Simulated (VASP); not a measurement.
Crystal: WF3.

```
CELL_PARAMETERS angstrom
-1.78749 1.78749 3.49716
1.78749 -1.78749 3.49716
1.78749 1.78749 -3.49716
ATOMIC_POSITIONS crystal
W 0.00000 0.00000 0.00000
F 0.75000 0.25000 0.50000
F 0.25000 0.75000 0.50000
F 0.50000 0.50000 0.00000
```

The cell was generated, and may not be a known phase.

Base run:

- Program: VASP 6.6.1
- Functional: PBE
- Potentials or basis: VASP PAW PBE potentials, release 64 (W_sv, F)
- Cutoff: 520 eV
- k mesh: 6 × 6 × 6
- Occupations: gaussian, width 0.1 eV
- Spin: collinear spin
- Starting moments: [2.32, 0.03, 0.03, 0.08] μB

Its results: band gap on the k mesh zero (filled and empty bands overlap); pressure -11.3 GPa.

Question: The run is repeated on the same cell with these changes: spin from collinear spin to no spin polarisation; further incar settings from ALGO = Normal; EDIFF = 1e-06; NBANDS = 30 to ALGO = Normal; EDIFF = 1e-07; NBANDS = 26. What comes out?

Answer: Band gap on the k mesh zero (an odd number of electrons rules out a gap without spin polarisation); pressure -17.9 GPa.

Caveats: spin-orbit coupling is left out, which moves the levels of the heavy elements; the stress differs along the axes, from -16 to -9 GPa (at least some runs); the cell stands under tension (at least some runs); an odd number of electrons without spin polarisation forces a metal (at least some runs); a magnetic or distorted state may lie lower (at least some runs).

Time and hardware: of two timed runs behind this (PBE single point; inputs of 4 atoms), the shorter took 14 s of wall time and the longer 33 s, on one MPI rank of Intel Xeon 6975P-C (Granite Rapids). Launch command: `mpirun -np 1 vasp_std > vasp.out`. The hosts were shared with other jobs, which can slow a run.
